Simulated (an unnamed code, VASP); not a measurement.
# One calculation of K, two programs

The input INCAR:

```
ALGO = Fast ; EDIFF = 1E-7
ENCUT = 520 ; GGA = PS
ISIF = 2 ; ISMEAR = 0
LASPH = True ; LCHARG = False
LREAL = False ; LWAVE = False
NBANDS = 16 ; NELM = 100
PREC = Accurate ; SIGMA = 0.1
```

KPOINTS

```
k-points
0
Gamma
  10 10 6
```

File POSCAR:

```
K
1.0
    2.4379623500     -4.0476104500      0.0000000000
    2.4379623500      4.0476104500      0.0000000000
    0.0000000000      0.0000000000      7.8117980100
K
2
Direct
    0.8206130200      0.1793869800      0.2500000000
    0.1970174078      0.8539267752      0.7570636747
```

Input for the unnamed code:

```yaml
crystal:
  lattice:
    - [2.43796235, -4.04761045, 0.0]
    - [2.43796235, 4.04761045, 0.0]
    - [0.0, 0.0, 7.81179801]
  atoms:
    - { symbol: K, position: [0.82061302, 0.17938698, 0.25] }
    - { symbol: K, position: [0.1970174078, 0.8539267752, 0.7570636747] }
basis:
  ecutwfc: 420
kpoints:
  mp_grid: { grid: [10, 10, 6] }
hamiltonian:
  xc: pbesol
scf:
  occupations: { method: gaussian, width: 0.1 }
output:
  forces: true
  stress: true
  eigenvalues: true
```

Change from the starting cell: one atom moved.

Alike in both runs: task single point; functional PBEsol; k mesh 10 × 10 × 6; occupations gaussian, width 0.1 eV; no spin polarisation.

|  | VASP | unnamed code |
| --- | --- | --- |
| version | VASP 6.6.1 | unnamed code |
| potentials or method | VASP PAW PBE potentials, release 64 (K_sv), cutoff 520 eV | scalar-relativistic, plane waves, PAW |
| valence electrons in the cell | 18 | 18 |

```csv
,VASP,unnamed code,unnamed code less VASP
gap on the k mesh at the Fermi level (eV),none,none,-
pressure (GPa),-0.3,-0.3,+0.01
"traceless stress, the component that is largest in VASP (GPa)",0.05,0.05,0.000
rms of the force components (eV/Å),0.012,0.012,+0.0001
```

VASP's potentials were made for PBE, not for PBEsol. Atom by atom the forces differ by 0.000 eV/Å (rms over components). A gap of «none» marks a metal or a gap that the smearing closes.
